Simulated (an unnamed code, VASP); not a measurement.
## Two plane-wave programs on GaP

File POSCAR:

```
GaP
1.0
    0.0000000000      2.5836785323      2.8436917576
    2.5836785323      0.0000000000      2.8436917576
    2.5836785323      2.5836785323      0.0000000000
Ga P
1 1
Direct
    0.0000000000      0.0000000000      0.0000000000
    0.2500000000      0.2500000000      0.2500000000
```

File INCAR.step1:

```
SYSTEM = GaP
PREC     = Accurate       ! precision mode
ENCUT    = 400            ! plane-wave cutoff, eV
EDIFF    = 1E-5           ! SCF threshold, eV
ISMEAR   = 0              ! smearing method
SIGMA    = 0.01           ! smearing width, eV
LREAL    = .FALSE.        ! projectors in reciprocal space
LASPH    = .TRUE.         ! aspherical terms in the spheres
NELM     = 120            ! most SCF steps
ALGO     = Normal         ! electronic algorithm
ISIF     = 2              ! what is computed and relaxed
LWAVE    = .TRUE.         ! write WAVECAR
LCHARG   = .FALSE.        ! write CHGCAR
GGA      = PE             ! functional
NBANDS   = 16             ! bands
GGA_COMPAT= .FALSE.
```

The input INCAR.step2:

```
SYSTEM = GaP
PREC     = Accurate       ! precision mode
ENCUT    = 400            ! plane-wave cutoff, eV
EDIFF    = 1E-6           ! SCF threshold, eV
ISMEAR   = 0              ! smearing method
SIGMA    = 0.01           ! smearing width, eV
LREAL    = .FALSE.        ! projectors in reciprocal space
LASPH    = .TRUE.         ! aspherical terms in the spheres
NELM     = 120            ! most SCF steps
ALGO     = Normal         ! electronic algorithm
ISIF     = 2              ! what is computed and relaxed
LWAVE    = .FALSE.        ! write WAVECAR
LCHARG   = .FALSE.        ! write CHGCAR
GGA      = PE             ! functional
LHFCALC  = .TRUE.         ! exact exchange
HFSCREEN = 0.2079         ! screening, 1/A
PRECFOCK = Normal       
ISTART   = 1            
NBANDS   = 16             ! bands
GGA_COMPAT= .FALSE.
```

KPOINTS

```
regular mesh
0
G
  6 6 6
  0 0 0
```

Input for the unnamed code:

```yaml
crystal:
  lattice:
    - [0.0, 2.5836785323, 2.8436917576]
    - [2.5836785323, 0.0, 2.8436917576]
    - [2.5836785323, 2.5836785323, 0.0]
  atoms:
    - { symbol: Ga, position: [0.0, 0.0, 0.0] }
    - { symbol: P, position: [0.25, 0.25, 0.25] }
kpoints:
  mp_grid: { grid: [6, 6, 6] }
  band_path:
    path:
      - [0.0, 0.0, 0.0]
      - [-0.5, -0.5, 0.0]
      - [-0.375, -0.375, 0.25]
      - [-0.375, 0.0, 0.375]
      - [0.0, 0.0, 0.5]
      - [-0.5, -0.25, 0.25]
      - [-0.45, -0.45, 0.0]
    npoints: 1
hamiltonian:
  xc: hse06
scf:
  occupations: { method: fixed }
  n_extra_bands: 4
output:
  forces: true
  stress: true
  eigenvalues: true
```

Change from the starting cell: epitaxial_xy strain -5.2%.

Alike in both runs: task single point; functional HSE06; k mesh 6 × 6 × 6; no spin polarisation.

|  | VASP | unnamed code |
| --- | --- | --- |
| version | VASP 6.6.1 | unnamed code |
| potentials or method | VASP PAW PBE potentials, release 64 (Ga_d, P) | plane waves, PAW |
| plane-wave cutoff (eV) | 400 | 420 |
| occupations | gaussian, width 0.01 eV | fixed |
| valence electrons in the cell | 18 | 18 |

```csv
,VASP,unnamed code,unnamed code less VASP
gap on the k mesh at the Fermi level (eV),1.70,1.70,-0.004
```

The unnamed code's warnings: stress exchange threshold loose, stress scf threshold loose.
